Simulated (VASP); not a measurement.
## Cu: relaxation of cell and atoms with PBE

Crystal: Cu.

```
Cu
1.0
     0.00000    1.80750    1.80750
     1.80750    0.00000    1.80750
     1.80750    1.80750    0.00000
Cu
1
Direct
  0.00000 0.00000 0.00000
```

- Program: VASP 6.6.1
- Task: relaxation of cell and atoms
- Functional: PBE
- Potentials or basis: VASP PAW PBE potentials, release 64 (Cu)
- Cutoff: 600 eV
- k mesh: 20 × 20 × 20
- Occupations: gaussian, width 0.1 eV
- Spin: no spin polarisation
- Target pressure: 7.3 GPa
- Dipole correction: no
- Further INCAR settings: ALGO = Normal; EDIFF = 1e-07; IBRION = 2; EDIFFG = -0.002; NSW = 100; ISIF = 3

| Quantity | Value |
| --- | --- |
| Relaxed volume | 11.45 Å³/atom |
| Relaxed cell | a = 2.530 Å, b = 2.530 Å, c = 2.530 Å, α = 60.00°, β = 60.00°, γ = 60.00° |
| Space group after relaxing (to 0.1 Å) | Fm-3m (No. 225) |
| Energy change on relaxing (the run minimises the enthalpy) | +10.6 meV/atom |
| Ionic steps | 3 |
| Pressure after relaxing | 7.3 GPa |
| Band gap on the k mesh | zero (an odd number of electrons rules out a gap without spin polarisation) |

The path:
```csv
step,energy change (eV),largest force (eV/Å),pressure (GPa),volume (Å³)
1,0.0000,0.0000,2.37,11.81
2,0.0253,0.0000,11.39,11.20
3,0.0106,0.0000,7.30,11.45
```

Final structure:
```yaml
crystal:
  lattice:
    - [0.00000, 1.78909, 1.78909]
    - [1.78909, 0.00000, 1.78909]
    - [1.78909, 1.78909, 0.00000]
  atoms:
    - { symbol: Cu, position: [0.00000, 0.00000, 0.00000] }
```

Levels at points of the mesh, in eV from the Fermi level:
| k point | band 2 | band 3 | band 4 | band 5 | band 6 | band 7 | band 8 | band 9 |
| --- | --- | --- | --- | --- | --- | --- | --- | --- |
| (0.00, 0.00, 0.00) | -3.10 | -3.10 | -3.10 | -2.24 | -2.24 | 22.86 | 25.75 | 25.75 |
| (0.50, 0.00, 0.00) | -3.13 | -3.13 | -1.64 | -1.64 | -1.07 | 3.94 | 21.34 | 22.58 |
| (0.50, 0.50, 0.00) | -4.56 | -1.66 | -1.49 | -1.49 | 1.50 | 7.36 | 13.35 | 13.35 |

It took 38 s on 1 thread of Intel Xeon 8481C, on a shared host, peak memory 0.16 GiB.

Caveat: the cell is relaxed towards a set pressure, so the run minimises the enthalpy, not the energy.
